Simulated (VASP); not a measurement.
# Pd (P6_3/mmc) in VASP: single point with PBEsol

Aim: the single point of Pd with PBEsol.

Program: VASP 6.6.1. These are calculated values, not measurements. Logs are shortened: lines on timing, memory, paths and dates and some standing lists are left out, and cuts for length are marked.

## 1. The cell of the first run

The structure is hexagonal, space group P6_3/mmc (No. 194). Conventional cell: a = 2.719 Å, b = 2.719 Å, c = 4.567 Å, α = 90.00°, β = 90.00°, γ = 120.00°. Within 3.6 Å of Pd (site symmetry -6m2) lie 12 Pd at 2.72 to 2.77 Å.

This isn't the form of Pd at room conditions, which is fcc.

## 2. Single point, PBEsol

The input, INCAR:

```
SYSTEM = Pd
PREC = Accurate ; ENCUT = 500
EDIFF = 1E-6 ; ISMEAR = 0
SIGMA = 0.1 ; LREAL = .FALSE.
LASPH = .TRUE. ; NELM = 120
ALGO = Normal ; ISIF = 2
LWAVE = .FALSE. ; LCHARG = .FALSE.
GGA = PS ; NBANDS = 28
GGA_COMPAT = .FALSE.
```

The input, KPOINTS:

```
regular mesh
0
G
  16 10 10
  0 0 0
```

The input, POSCAR:

```
Pd
1.0
    1.3595100641      2.3547405045      0.0000000000
    0.0000000000      0.0000000000      4.5665302138
    4.0785301925     -2.3547405045      0.0000000000
Pd
4
Direct
    0.5000000000      0.2500000000      0.8333333333
    0.0000000000      0.2500000000      0.3333333333
    0.5000000000      0.7500000000      0.1666666667
    1.0000000000      0.7500000000      0.6666666667
```

Potentials or basis: VASP PAW PBE potentials, release 64 (Pd).

On the command line:

```
cat potpaw_PBE.64/Pd/POTCAR > POTCAR
mpirun -np 1 vasp_std > vasp.out
```

OUTCAR:

```text
SYSTEM = Pd
   PREC = Accurate
   ENCUT = 500
   EDIFF = 1E-6
   ISMEAR = 0
   LREAL = .FALSE.
   LASPH = .TRUE.
   NELM = 120
   ISIF = 2
   GGA = PS

 ion  position               nearest neighbor table
   1  0.500  0.250  0.833-   2 2.72   2 2.72   2 2.72   2 2.72   4 2.77   4 2.77   4 2.77   4 2.77
                             3 2.77   3 2.77
   2  0.000  0.250  0.333-   1 2.72   1 2.72   1 2.72   1 2.72   3 2.77   3 2.77   3 2.77   3 2.77
                             4 2.77   4 2.77
   3  0.500  0.750  0.167-   4 2.72   4 2.72   4 2.72   4 2.72   2 2.77   2 2.77   2 2.77   2 2.77
                             1 2.77   1 2.77
   4  0.000  0.750  0.667-   3 2.72   3 2.72   3 2.72   3 2.72   1 2.77   1 2.77   1 2.77   1 2.77
                             2 2.77   2 2.77

  LATTYP: Found a simple orthorhombic cell.
 ALAT       =     2.7190201283
 B/A-ratio  =     1.6794764284
 C/A-ratio  =     1.7320508076

  Lattice vectors:

 A1 = (   1.3595100641,   2.3547405045,   0.0000000000)
 A2 = (   0.0000000000,   0.0000000000,   4.5665302138)
 A3 = (   4.0785301925,  -2.3547405045,   0.0000000000)

Analysis of symmetry for initial positions (statically):
=====================================================================
 Subroutine PRICEL returns following result:

  LATTYP: Found a hexagonal cell.
 ALAT       =     2.7190201283
 C/A-ratio  =     1.6794764284

  Lattice vectors:

 A1 = (   2.7190201283,   0.0000000000,   0.0000000000)
 A2 = (  -1.3595100642,   2.3547405045,   0.0000000000)
 A3 = (   0.0000000000,   0.0000000000,   4.5665302138)

   2 primitive cells build up your supercell.

 Routine SETGRP: Setting up the symmetry group for a
 simple orthorhombic supercell.

 Subroutine GETGRP returns: Found  8 space group operations
 (whereof  4 operations were pure point group operations)
 out of a pool of  8 trial point group operations.

The static configuration has the point symmetry C_2h.
 The point group associated with its full space group is D_2h.

Analysis of symmetry for dynamics (positions and initial velocities):
=====================================================================
 Subroutine PRICEL returns following result:

  LATTYP: Found a hexagonal cell.
 ALAT       =     2.7190201283
 C/A-ratio  =     1.6794764284

  Lattice vectors:

 A1 = (   2.7190201283,   0.0000000000,   0.0000000000)
 A2 = (  -1.3595100642,   2.3547405045,   0.0000000000)
 A3 = (   0.0000000000,   0.0000000000,   4.5665302138)

   2 primitive cells build up your supercell.

 Routine SETGRP: Setting up the symmetry group for a
 simple orthorhombic supercell.

 Subroutine GETGRP returns: Found  8 space group operations
 (whereof  4 operations were pure point group operations)
 out of a pool of  8 trial point group operations.

The dynamic configuration has the point symmetry C_2h.
 The point group associated with its full space group is D_2h.

 Subroutine INISYM returns: Found  8 space group operations
 (whereof  4 operations are pure point group operations),
 and found     2 'primitive' translations

----------------------------------------------------------------------------------------

                                     Primitive cell

  volume of cell :      29.2376

  direct lattice vectors                    reciprocal lattice vectors
     2.719020128  0.000000000  0.000000000     0.367779550  0.212337622  0.000000000
    -1.359510064  2.354740505  0.000000000     0.000000000  0.424675245  0.000000000
     0.000000000  0.000000000  4.566530214     0.000000000  0.000000000  0.218984645

  length of vectors
     2.719020128  2.719020128  4.566530214     0.424675245  0.424675245  0.218984645

  position of ions in fractional coordinates (direct lattice)
     0.333333333  0.666666667  0.250000000
     0.666666667  0.333333333  0.750000000

  ion indices of the primitive-cell ions
   primitive index   ion index
                 1           1
                 2           3

----------------------------------------------------------------------------------------

 KPOINTS: regular mesh

Automatic generation of k-mesh.
 Grid dimensions read from file:
 generate k-points for:   16   10   10

 Generating k-lattice:

  Cartesian coordinates                     Fractional coordinates (reciprocal lattice)
     0.011493111  0.019906652  0.000000000     0.062500000  0.000000000  0.000000000
     0.000000000  0.000000000  0.021898465     0.000000000  0.100000000  0.000000000
     0.018388978 -0.010616881  0.000000000     0.000000000  0.000000000  0.100000000

  Length of vectors
     0.022986222  0.021898465  0.021233762

  Shift w.r.t. Gamma in fractional coordinates (k-lattice)
     0.000000000  0.000000000  0.000000000

 Subroutine IBZKPT returns following result:
 ===========================================

 Found    324 irreducible k-points:

 Following reciprocal coordinates:
            Coordinates               Weight
  0.000000  0.000000  0.000000      1.000000
  0.062500  0.000000 -0.000000      2.000000
  0.125000  0.000000 -0.000000      2.000000
  0.187500  0.000000  0.000000      2.000000
  0.250000  0.000000 -0.000000      2.000000
  0.312500  0.000000 -0.000000      2.000000
[... 16 lines left out ...]
  0.250000  0.200000 -0.000000      4.000000
  0.312500  0.200000 -0.000000      4.000000
 [... further k-points ...]
   k-points           NKPTS =    324   k-points in BZ     NKDIM =    324   number of bands    NBANDS=     28
   number of dos      NEDOS =    301   number of ions     NIONS =      4
   total plane-waves  NPLWV =  25920
   dimension x,y,z NGX =    20 NGY =   36 NGZ =   36
   dimension x,y,z NGXF=    40 NGYF=   72 NGZF=   72
   ions per type =               4
   NGX,Y,Z   is equivalent  to a cutoff of  12.23, 13.11, 12.71 a.u.
   NGXF,Y,Z  is equivalent  to a cutoff of  24.46, 26.21, 25.42 a.u.
 SYSTEM =  Pd
   PREC   = accura    normal or accurate (medium, high low for compatibility)
   ISTART =      0    job   : 0-new  1-cont  2-samecut
   ICHARG =      2    charge: 1-file 2-atom 10-const
   ISPIN  =      1    spin polarized calculation?
   LNONCOLLINEAR =      F non collinear calculations
   LSORBIT =      F    spin-orbit coupling
   LASPH  =      T    aspherical Exc in radial PAW
   ENCUT  =  500.0 eV  36.75 Ry    6.06 a.u.   4.96  8.33  8.59*2*pi/ulx,y,z
   NELM   =    120;   NELMIN=  2; NELMDL= -5     # of ELM steps
   EDIFF  = 0.1E-05   stopping-criterion for ELM
   LREAL  =      F    real-space projection
   EDIFFG = 0.1E-04   stopping-criterion for IOM
   NSW    =      0    number of steps for IOM
   IBRION =     -1    ionic relax: 0-MD 1-quasi-New 2-CG
   NFREE  =      0    steps in history (QN), initial steepest desc. (CG)
   ISIF   =      2    stress and relaxation
   ISYM   =      2    0-nonsym 1-usesym 2-fastsym
   POTIM  = 0.5000    time-step for ionic-motion
   TEBEG  =    0.0;   TEEND  =   0.0 temperature during run
   PSTRESS=    0.0 pullay stress
   NELECT =      40.0000    total number of electrons
   NUPDOWN=      -1.0000    fix difference up-down
   EMIN   =  10.00;   EMAX   =-10.00  energy-range for DOS
   EFERMI =   0.00;   METHOD = LEGACY
   ISMEAR =     0;   SIGMA  =   0.10  broadening in eV -4-tet -1-fermi 0-gaus
   EFERMI_NEDOS =   21; number of points for ismear=-14 and -15
   IALGO  =     38    algorithm
   IMIX   =      4    mixing-type and parameters
     AMIX     =   0.40;   BMIX     =  1.00
     AMIX_MAG =   1.60;   BMIX_MAG =  1.00
  volume/ion in A,a.u.               =      14.62        98.65
  Fermi-wavevector in a.u.,A,eV,Ry     =   1.442461  2.725857 28.309576  2.080695
  Thomas-Fermi vector in A             =   2.560979
   LORBIT       =      0    0 simple, 1 ext, 2 COOP (PROOUT), +10 PAW based schemes
   GGA     = PS    functional components
   LHFCALC =     F    Hartree Fock is set to
   AEXX    =    0.0000 exact exchange contribution
   IVDW    =     0    specifies the selected vdW correction
   LEPSILON=     F    determine dielectric tensor
   LRPA    =     F    only Hartree local field effects (RPA)
 non-spin polarized calculation
 Gauss-broadening in eV      SIGMA  =   0.10
  energy-cutoff  :      500.00
  volume of cell :       58.48
 maximum number of plane-waves:      1508
 NGX is ok and might be reduce to    20

 number of electron      40.0000000 magnetization

 Free energy of the ion-electron system (eV)
  ---------------------------------------------------
  ext. energy  EPLUGINS =         0.00000000
  ---------------------------------------------------
  free energy    TOTEN  =       -23.71849314 eV

  energy without entropy =      -23.66621950  energy(sigma->0) =      -23.69235632

 E-fermi :   9.7815     XC(G=0): -13.4334

 val. band max:        9.7802564660   @ k =   0.1250   0.0000   0.1000
 cond. band min:       9.7819876156   @ k =   0.3750   0.4000   0.2000
 fundamental gap:      0.0017311497
 Fermi energy:         9.7815209996

 k-point     1 :       0.0000    0.0000    0.0000
  band No.  band energies     occupation
      1       2.4623      2.00000
      2       4.3392      2.00000
      3       4.4455      2.00000
      4       4.8754      2.00000
      5       4.9681      2.00000
      6       6.7146      2.00000
[... 20 lines left out ...]
     27      19.7011      0.00000
     28      22.8648      0.00000

 k-point     2 :       0.0625    0.0000   -0.0000
  band No.  band energies     occupation
      1       2.5606      2.00000
      2       4.4120      2.00000
      3       4.5294      2.00000
      4       4.9570      2.00000
      5       4.9843      2.00000
      6       6.6649      2.00000
[... 20 lines left out ...]
     27      19.8581      0.00000
     28      22.5419      0.00000

 k-point     3 :       0.1250    0.0000   -0.0000
  band No.  band energies     occupation
      1       2.8474      2.00000
      2       4.6152      2.00000
      3       4.7690      2.00000
      4       5.0272      2.00000
      5       5.1815      2.00000
      6       6.5230      2.00000
[... 20 lines left out ...]
     27      20.3079      0.00000
     28      21.3104      0.00000

 k-point     4 :       0.1875    0.0000    0.0000
  band No.  band energies     occupation
      1       3.2987      2.00000
      2       4.9042      2.00000
      3       5.0802      2.00000
      4       5.1268      2.00000
      5       5.4827      2.00000
      6       6.3189      2.00000
[... 20 lines left out ...]
     27      20.4961      0.00000
     28      20.9982      0.00000

 k-point     5 :       0.2500    0.0000   -0.0000
  band No.  band energies     occupation
      1       3.8723      2.00000
      2       5.1199      2.00000
      3       5.2105      2.00000
      4       5.5350      2.00000
      5       5.7483      2.00000
      6       6.0946      2.00000
[... 20 lines left out ...]
     27      21.3101      0.00000
     28      21.8674      0.00000

 k-point     6 :       0.3125    0.0000   -0.0000
  band No.  band energies     occupation
      1       4.5044      2.00000
      2       5.1330      2.00000
      3       5.4585      2.00000
      4       5.8596      2.00000
      5       5.8783      2.00000
      6       5.8953      2.00000
[... 463 lines left out ...]
      5       5.7590      2.00000
      6       6.1562      2.00000
[... 20 lines left out ...]
     27      19.2519      0.00000
     28      21.9254      0.00000

 k-point    22 :       0.1875    0.2000    0.0000
  band No.  band energies     occupation
      1       3.6018      2.00000
      2       4.8883      2.00000
      3       5.0011      2.00000
      4       5.2514      2.00000
      5       5.9403      2.00000
      6       6.1390      2.00000
[... 20 lines left out ...]
     27      19.6555      0.00000
     28      20.2747      0.00000

 k-point    23 :       0.2500    0.2000   -0.0000
  band No.  band energies     occupation
      1       4.1216      2.00000
      2       5.1369      2.00000
      3       5.3386      2.00000
      4       5.6381      2.00000
      5       5.9023      2.00000
      6       6.1367      2.00000
[... 20 lines left out ...]
     27      20.1758      0.00000
     28      20.2344      0.00000

 k-point    24 :       0.3125    0.2000   -0.0000
  band No.  band energies     occupation
      1       4.6535      2.00000
      2       5.3142      2.00000
      3       5.5593      2.00000
      4       5.7853      2.00000
      5       5.7969      2.00000
      6       5.9673      2.00000
[... 20 lines left out ...]
     27      20.9043      0.00000
     28      20.9230      0.00000

 [... further k-points ...]

------------------------ aborting loop because EDIFF is reached ----------------------------------------

  FORCE on cell =-STRESS in cart. coord.  units (eV):
  Direction    XX          YY          ZZ          XY          YZ          ZX
  --------------------------------------------------------------------------------------
  -------------------------------------------------------------------------------------
  Total       -0.0833289     -0.0854613     -0.1464675     -0.0018467      0.0000000      0.0000000
  in kB       -2.2831504     -2.3415770     -4.0130999     -0.0505989      0.0000000      0.0000000
  external PRESSURE =      -2.8792758 kB  Pullay stress =       0.0000000 kB

 VOLUME and BASIS-vectors are now :
 -----------------------------------------------------------------------------
  energy-cutoff  :      500.00
  volume of cell :       58.48
      direct lattice vectors                 reciprocal lattice vectors
     1.359510064  2.354740505  0.000000000     0.183889775  0.318506434  0.000000000
     0.000000000  0.000000000  4.566530214     0.000000000  0.000000000  0.218984645
     4.078530192 -2.354740505  0.000000000     0.183889775 -0.106168811  0.000000000

 POSITION                                       TOTAL-FORCE (eV/Angst)
 -----------------------------------------------------------------------------------
      4.07853     -0.78491      1.14163        -0.002267      0.001309      0.000000
      1.35951     -0.78491      1.14163        -0.002267      0.001309     -0.000000
      1.35951      0.78491      3.42490         0.002267     -0.001309     -0.000000
      2.71902     -1.56983      3.42490         0.002267     -0.001309      0.000000
 -----------------------------------------------------------------------------------
    total drift:                                0.000000     -0.000000      0.000000

  FREE ENERGIE OF THE ION-ELECTRON SYSTEM (eV)
  ---------------------------------------------------
  free  energy   TOTEN  =       -23.7184931373 eV

  energy  without entropy=      -23.6662195032  energy(sigma->0) =      -23.69235632
```

It took 6.8 min on 1 thread of Oxide Virtual Turin-like, shared host; peak memory 0.42 GiB.

Results:

```
Free energy            : -23.7185 eV
Pressure               : -0.3 GPa
Band gap on the k mesh : zero (bands 20 and 21 overlap by 0.69 eV)
```

Forces in eV/Å, atoms in the order of the input:
```
Pd  -0.002  0.001  0.000
Pd  -0.002  0.001  0.000
Pd   0.002 -0.001  0.000
Pd   0.002 -0.001  0.000
```

Stress tensor (GPa, compression positive):
```
-0.23 -0.01  0.00
-0.01 -0.23  0.00
 0.00  0.00 -0.40
```

Levels at points of the mesh, in eV from the Fermi level:
```tsv
k point	band 18	band 19	band 20	band 21	band 22	band 23
(0.00, 0.00, 0.00)	-0.23	0.02	0.04	0.23	0.66	2.60
(0.50, 0.00, 0.00)	-0.30	-0.03	-0.03	2.38	2.38	8.45
(0.00, 0.50, 0.00)	-0.71	-0.50	-0.50	0.16	0.16	2.58
(0.50, 0.50, 0.00)	0.03	0.03	0.03	3.66	3.66	3.66
(0.00, 0.00, 0.50)	-1.53	-1.28	-1.28	-0.04	-0.04	5.43
(0.50, 0.00, 0.50)	0.04	0.23	0.23	2.60	2.60	4.59
(0.00, 0.50, 0.50)	-0.75	-0.75	-0.75	0.24	0.24	0.24
(0.50, 0.50, 0.50)	0.16	0.16	0.16	2.58	2.58	2.58
```

Caveat: the PAW data sets were made with another functional, which shifts forces and pressure a little.
